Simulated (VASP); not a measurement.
# GaN in VASP: single point with LDA

Aim: the single point of GaN with LDA.

Everything below comes from runs of VASP 6.6.1. Logs are shortened: lines on timing, memory, paths and dates and some standing lists are left out, and cuts for length are marked.

## (1) The cell of the first run

The cell holds a sheet with vacuum, 2 atoms: a = 3.154 Å, b = 3.154 Å, c = 23.800 Å, α = 90.00°, β = 90.00°, γ = 120.00°.

## (2) Single point, LDA

The input, INCAR:

```
PREC = Accurate
ENCUT = 520
EDIFF = 1E-6
ISMEAR = 0
SIGMA = 0.03
LREAL = False
LASPH = True
NELM = 120
ALGO = Normal
ISIF = 2
LWAVE = False
LCHARG = True
LDIPOL = True
IDIPOL = 3
DIPOL = 0.5 0.5 0.294
GGA = CA
LELF = True
LVHAR = True
LVACPOTAV = True
NBANDS = 16
GGA_COMPAT = False
NELMDL = -8
```

The input, KPOINTS:

```
Automatic mesh
0
Gamma
  12 12 1
```

The input, POSCAR:

```
GaN
1.0
    3.1539051380      0.0000000000      0.0000000000
   -1.5769525690      2.7313619706      0.0000000000
    0.0000000000      0.0000000000     23.8000000000
Ga N
1 1
Direct
    0.3333333333      0.6666666667      0.2941176471
    0.6666666667      0.3333333333      0.2941176471
```

Potentials or basis: VASP PAW LDA potentials, release 64 (Ga_d, N).

Launch:

```bash
$ cat potpaw_LDA.64/Ga_d/POTCAR potpaw_LDA.64/N/POTCAR > POTCAR
$ mpirun -np 1 vasp_std > vasp.out
```

OUTCAR:

```text
PREC = Accurate
   ENCUT = 520
   EDIFF = 1E-6
   ISMEAR = 0
   LREAL = False
   LASPH = True
   NELM = 120
   ISIF = 2
   GGA = CA
   NELMDL = -8

 ion  position               nearest neighbor table
   1  0.333  0.667  0.294-   2 1.82   2 1.82   2 1.82
   2  0.667  0.333  0.294-   1 1.82   1 1.82   1 1.82

  LATTYP: Found a hexagonal cell.
 ALAT       =     3.1539051380
 C/A-ratio  =     7.5462003322

  Lattice vectors:

 A1 = (   3.1539051380,   0.0000000000,   0.0000000000)
 A2 = (  -1.5769525690,   2.7313619706,   0.0000000000)
 A3 = (   0.0000000000,   0.0000000000,  23.8000000000)

Analysis of symmetry for initial positions (statically):
=====================================================================
 Subroutine PRICEL returns:
 Original cell was already a primitive cell.

 Routine SETGRP: Setting up the symmetry group for a
 hexagonal supercell.

 Subroutine GETGRP returns: Found 12 space group operations
 (whereof  6 operations were pure point group operations)
 out of a pool of 24 trial point group operations.

The static configuration has the point symmetry C_3v.
 The point group associated with its full space group is D_3h.

Analysis of symmetry for dynamics (positions and initial velocities):
=====================================================================
 Subroutine PRICEL returns:
 Original cell was already a primitive cell.

 Routine SETGRP: Setting up the symmetry group for a
 hexagonal supercell.

 Subroutine GETGRP returns: Found 12 space group operations
 (whereof  6 operations were pure point group operations)
 out of a pool of 24 trial point group operations.

The dynamic configuration has the point symmetry C_3v.
 The point group associated with its full space group is D_3h.

 Subroutine INISYM returns: Found 12 space group operations
 (whereof  6 operations are pure point group operations),
 and found     1 'primitive' translations

----------------------------------------------------------------------------------------

                                     Primitive cell

  volume of cell :     205.0241

  direct lattice vectors                    reciprocal lattice vectors
     3.153905138  0.000000000  0.000000000     0.317067241  0.183058857  0.000000000
    -1.576952569  2.731361971  0.000000000     0.000000000  0.366117714  0.000000000
     0.000000000  0.000000000 23.800000000     0.000000000  0.000000000  0.042016807

  length of vectors
     3.153905138  3.153905138 23.800000000     0.366117714  0.366117714  0.042016807

  position of ions in fractional coordinates (direct lattice)
     0.333333333  0.666666667  0.294117647
     0.666666667  0.333333333  0.294117647

  ion indices of the primitive-cell ions
   primitive index   ion index
                 1           1
                 2           2

----------------------------------------------------------------------------------------

 KPOINTS: Automatic mesh

Automatic generation of k-mesh.
 Grid dimensions read from file:
 generate k-points for:   12   12    1

 Generating k-lattice:

  Cartesian coordinates                     Fractional coordinates (reciprocal lattice)
     0.026422270  0.015254905  0.000000000     0.083333333 -0.000000000  0.000000000
     0.000000000  0.030509809  0.000000000     0.000000000  0.083333333  0.000000000
     0.000000000  0.000000000  0.042016807     0.000000000  0.000000000  1.000000000

  Length of vectors
     0.030509809  0.030509809  0.042016807

  Shift w.r.t. Gamma in fractional coordinates (k-lattice)
     0.000000000  0.000000000  0.000000000

 Subroutine IBZKPT returns following result:
 ===========================================

 Found     19 irreducible k-points:

 Following reciprocal coordinates:
            Coordinates               Weight
  0.000000  0.000000  0.000000      1.000000
  0.083333  0.000000  0.000000      6.000000
  0.166667 -0.000000  0.000000      6.000000
  0.250000 -0.000000  0.000000      6.000000
  0.333333  0.000000  0.000000      6.000000
  0.416667  0.000000  0.000000      6.000000
[... 11 lines left out ...]
  0.333333  0.250000  0.000000     12.000000
  0.333333  0.333333  0.000000      2.000000
   k-points           NKPTS =     19   k-points in BZ     NKDIM =     19   number of bands    NBANDS=     16
   number of dos      NEDOS =    301   number of ions     NIONS =      2
   total plane-waves  NPLWV = 103680
   dimension x,y,z NGX =    24 NGY =   24 NGZ =  180
   dimension x,y,z NGXF=    48 NGYF=   48 NGZF=  360
   ions per type =               1   1
   NGX,Y,Z   is equivalent  to a cutoff of  12.65, 12.65, 12.57 a.u.
   NGXF,Y,Z  is equivalent  to a cutoff of  25.30, 25.30, 25.15 a.u.
 SYSTEM =  unknown system
   PREC   = accura    normal or accurate (medium, high low for compatibility)
   ISTART =      0    job   : 0-new  1-cont  2-samecut
   ICHARG =      2    charge: 1-file 2-atom 10-const
   ISPIN  =      1    spin polarized calculation?
   LNONCOLLINEAR =      F non collinear calculations
   LSORBIT =      F    spin-orbit coupling
   LASPH  =      T    aspherical Exc in radial PAW
   ENCUT  =  520.0 eV  38.22 Ry    6.18 a.u.   5.86  5.86 44.25*2*pi/ulx,y,z
   NELM   =    120;   NELMIN=  2; NELMDL= -8     # of ELM steps
   EDIFF  = 0.1E-05   stopping-criterion for ELM
   LREAL  =      F    real-space projection
   EDIFFG = 0.1E-04   stopping-criterion for IOM
   NSW    =      0    number of steps for IOM
   IBRION =     -1    ionic relax: 0-MD 1-quasi-New 2-CG
   NFREE  =      0    steps in history (QN), initial steepest desc. (CG)
   ISIF   =      2    stress and relaxation
   ISYM   =      2    0-nonsym 1-usesym 2-fastsym
   POTIM  = 0.5000    time-step for ionic-motion
   TEBEG  =    0.0;   TEEND  =   0.0 temperature during run
   PSTRESS=    0.0 pullay stress
   NELECT =      18.0000    total number of electrons
   NUPDOWN=      -1.0000    fix difference up-down
   EMIN   =  10.00;   EMAX   =-10.00  energy-range for DOS
   EFERMI =   0.00;   METHOD = LEGACY
   ISMEAR =     0;   SIGMA  =   0.03  broadening in eV -4-tet -1-fermi 0-gaus
   EFERMI_NEDOS =   21; number of points for ismear=-14 and -15
   IALGO  =     38    algorithm
   IMIX   =      4    mixing-type and parameters
     AMIX     =   0.40;   BMIX     =  1.00
     AMIX_MAG =   1.60;   BMIX_MAG =  1.00
  volume/ion in A,a.u.               =     102.51       691.79
  Fermi-wavevector in a.u.,A,eV,Ry     =   0.727608  1.374979  7.203104  0.529413
  Thomas-Fermi vector in A             =   1.818874
   LORBIT       =      0    0 simple, 1 ext, 2 COOP (PROOUT), +10 PAW based schemes
   GGA     = CA    functional components
   LHFCALC =     F    Hartree Fock is set to
   AEXX    =    0.0000 exact exchange contribution
   IVDW    =     0    specifies the selected vdW correction
   LEPSILON=     F    determine dielectric tensor
   LRPA    =     F    only Hartree local field effects (RPA)
 non-spin polarized calculation
 Gauss-broadening in eV      SIGMA  =   0.03
  energy-cutoff  :      520.00
  volume of cell :      205.02
 maximum number of plane-waves:      5568
 NGX is ok and might be reduce to    24

 dipolmoment           0.000000      0.000000     -0.000025 electrons x Angstroem

 number of electron      18.0000005 magnetization

 dipolmoment           0.000000      0.000000      0.000003 electrons x Angstroem

 Free energy of the ion-electron system (eV)
  ---------------------------------------------------
  ext. energy  EPLUGINS =         0.00000000
  ---------------------------------------------------
  free energy    TOTEN  =       -12.94338045 eV

  energy without entropy =      -12.94338045  energy(sigma->0) =      -12.94338045

 E-fermi :  -4.3190     XC(G=0):  -1.9368

 val. band max:       -4.4842653065   @ k =   0.3333   0.3333   0.0000
 cond. band min:      -2.0189668495   @ k =   0.0000   0.0000   0.0000
 fundamental gap:      2.4652984570
 Fermi energy:        -4.3190453164

 k-point     1 :       0.0000    0.0000    0.0000
  band No.  band energies     occupation
      1     -19.9027      2.00000
      2     -17.9423      2.00000
      3     -17.9423      2.00000
      4     -17.6092      2.00000
      5     -17.6092      2.00000
      6     -16.8859      2.00000
[... 8 lines left out ...]
     15       2.4862      0.00000
     16       2.7891      0.00000

 k-point     2 :       0.0833    0.0000    0.0000
  band No.  band energies     occupation
      1     -19.8440      2.00000
      2     -17.9437      2.00000
      3     -17.9196      2.00000
      4     -17.6195      2.00000
      5     -17.6107      2.00000
      6     -16.8494      2.00000
[... 8 lines left out ...]
     15       2.6455      0.00000
     16       2.8773      0.00000

 k-point     3 :       0.1667   -0.0000    0.0000
  band No.  band energies     occupation
      1     -19.6886      2.00000
      2     -17.9394      2.00000
      3     -17.8568      2.00000
      4     -17.6471      2.00000
      5     -17.6147      2.00000
      6     -16.7324      2.00000
[... 8 lines left out ...]
     15       3.0950      0.00000
     16       3.1288      0.00000

 k-point     4 :       0.2500   -0.0000    0.0000
  band No.  band energies     occupation
      1     -19.4942      2.00000
      2     -17.9129      2.00000
      3     -17.7683      2.00000
      4     -17.6837      2.00000
      5     -17.6201      2.00000
      6     -16.5134      2.00000
[... 8 lines left out ...]
     15       3.5554      0.00000
     16       3.6828      0.00000

 k-point     5 :       0.3333    0.0000    0.0000
  band No.  band energies     occupation
      1     -19.3319      2.00000
      2     -17.8621      2.00000
      3     -17.7193      2.00000
      4     -17.6766      2.00000
      5     -17.6256      2.00000
      6     -16.1773      2.00000
[... 8 lines left out ...]
     15       4.2653      0.00000
     16       4.3172      0.00000

 k-point     6 :       0.4167    0.0000    0.0000
  band No.  band energies     occupation
      1     -19.2388      2.00000
      2     -17.8125      2.00000
      3     -17.7446      2.00000
      4     -17.6295      2.00000
      5     -17.6073      2.00000
      6     -15.7962      2.00000
[... 8 lines left out ...]
     15       5.2117      0.00000
     16       5.2529      0.00000

 k-point     7 :       0.5000   -0.0000    0.0000
  band No.  band energies     occupation
      1     -19.2105      2.00000
      2     -17.7926      2.00000
      3     -17.7538      2.00000
      4     -17.6310      2.00000
      5     -17.5814      2.00000
      6     -15.6078      2.00000
[... 8 lines left out ...]
     15       6.1867      0.00000
     16       6.2209      0.00000

 k-point     8 :       0.0833    0.0833    0.0000
  band No.  band energies     occupation
      1     -19.7369      2.00000
      2     -17.9445      2.00000
      3     -17.8748      2.00000
      4     -17.6380      2.00000
      5     -17.6138      2.00000
      6     -16.7724      2.00000
[... 8 lines left out ...]
     15       2.9572      0.00000
     16       3.0469      0.00000

 k-point     9 :       0.1667    0.0833    0.0000
  band No.  band energies     occupation
      1     -19.5614      2.00000
      2     -17.9342      2.00000
      3     -17.7954      2.00000
      4     -17.6689      2.00000
      5     -17.6197      2.00000
      6     -16.6020      2.00000
[... 8 lines left out ...]
     15       3.3826      0.00000
     16       3.5277      0.00000
[... 77 lines left out ...]
 k-point    14 :       0.2500    0.1667    0.0000
  band No.  band energies     occupation
      1     -19.2664      2.00000
      2     -17.8888      2.00000
      3     -17.7207      2.00000
      4     -17.6391      2.00000
      5     -17.6389      2.00000
      6     -15.9909      2.00000
[... 8 lines left out ...]
     15       4.5610      0.00000
     16       4.6286      0.00000

 k-point    15 :       0.3333    0.1667    0.0000
  band No.  band energies     occupation
      1     -19.1845      2.00000
      2     -17.8500      2.00000
      3     -17.7381      2.00000
      4     -17.6467      2.00000
      5     -17.5976      2.00000
      6     -15.6006      2.00000
[... 8 lines left out ...]
     15       5.5117      0.00000
     16       5.5185      0.00000

 k-point    16 :       0.4167    0.1667    0.0000
  band No.  band energies     occupation
      1     -19.1585      2.00000
      2     -17.8320      2.00000
      3     -17.7443      2.00000
      4     -17.6497      2.00000
      5     -17.5852      2.00000
      6     -15.4163      2.00000
[... 8 lines left out ...]
     15       6.5518      0.00000
     16       6.5870      0.00000

 k-point    17 :       0.2500    0.2500    0.0000
  band No.  band energies     occupation
      1     -19.1754      2.00000
      2     -17.8706      2.00000
      3     -17.7316      2.00000
      4     -17.6533      2.00000
      5     -17.6015      2.00000
      6     -15.5984      2.00000
[... 8 lines left out ...]
     15       5.3959      0.00000
     16       5.3961      0.00000

 k-point    18 :       0.3333    0.2500    0.0000
  band No.  band energies     occupation
      1     -19.1278      2.00000
      2     -17.8530      2.00000
      3     -17.7359      2.00000
      4     -17.6634      2.00000
      5     -17.5898      2.00000
      6     -15.3023      2.00000
[... 8 lines left out ...]
     15       6.3659      0.00000
     16       6.4554      0.00000

 k-point    19 :       0.3333    0.3333    0.0000
  band No.  band energies     occupation
      1     -19.1066      2.00000
      2     -17.8536      2.00000
      3     -17.7329      2.00000
      4     -17.6717      2.00000
      5     -17.5905      2.00000
      6     -15.1793      2.00000
[... 8 lines left out ...]
     15       7.1160      0.00000
     16       7.6080      0.00000

------------------------ aborting loop because EDIFF is reached ----------------------------------------

  FORCE on cell =-STRESS in cart. coord.  units (eV):
  Direction    XX          YY          ZZ          XY          YZ          ZX
  --------------------------------------------------------------------------------------
  -------------------------------------------------------------------------------------
  Total        0.2309503      0.2309503     -0.0137677      0.0000000     -0.0000000      0.0000000
  in kB        1.8047799      1.8047799     -0.1075884      0.0000000     -0.0000000      0.0000000
  external PRESSURE =       1.1673238 kB  Pullay stress =       0.0000000 kB

 VOLUME and BASIS-vectors are now :
 -----------------------------------------------------------------------------
  energy-cutoff  :      520.00
  volume of cell :      205.02
      direct lattice vectors                 reciprocal lattice vectors
     3.153905138  0.000000000  0.000000000     0.317067241  0.183058857  0.000000000
    -1.576952569  2.731361971  0.000000000     0.000000000  0.366117714  0.000000000
     0.000000000  0.000000000 23.800000000     0.000000000  0.000000000  0.042016807

 POSITION                                       TOTAL-FORCE (eV/Angst)
 -----------------------------------------------------------------------------------
     -0.00000      1.82091      7.00000        -0.000000      0.000000     -0.000000
      1.57695      0.91045      7.00000         0.000000     -0.000000      0.000000
 -----------------------------------------------------------------------------------
    total drift:                                0.000006     -0.000003      0.000101

  FREE ENERGIE OF THE ION-ELECTRON SYSTEM (eV)
  ---------------------------------------------------
  free  energy   TOTEN  =       -12.9433804468 eV

  energy  without entropy=      -12.9433804468  energy(sigma->0) =      -12.94338045

 vacuum level on the upper side and lower side of the slab         1.148         1.148
```

Run time: 1.9 min. Hardware: 1 thread of AMD EPYC 7R43 (Zen 3), shared host; peak memory 0.24 GiB.

Results:

```
Free energy            : -12.9434 eV
Band gap on the k mesh : 2.47 eV (least direct gap 2.68 eV)
```

Levels at points of the mesh, in eV from the valence-band top:
```
           k point  band 6  band 7  band 8  band 9  band 10  band 11  band 12  band 13
(0.00, 0.00, 0.00)  -12.40   -2.79   -0.21   -0.21     2.47     5.03     5.49     5.86
(0.50, 0.00, 0.00)  -11.12   -6.30   -2.15   -0.37     4.75     5.51     8.43     9.54
```
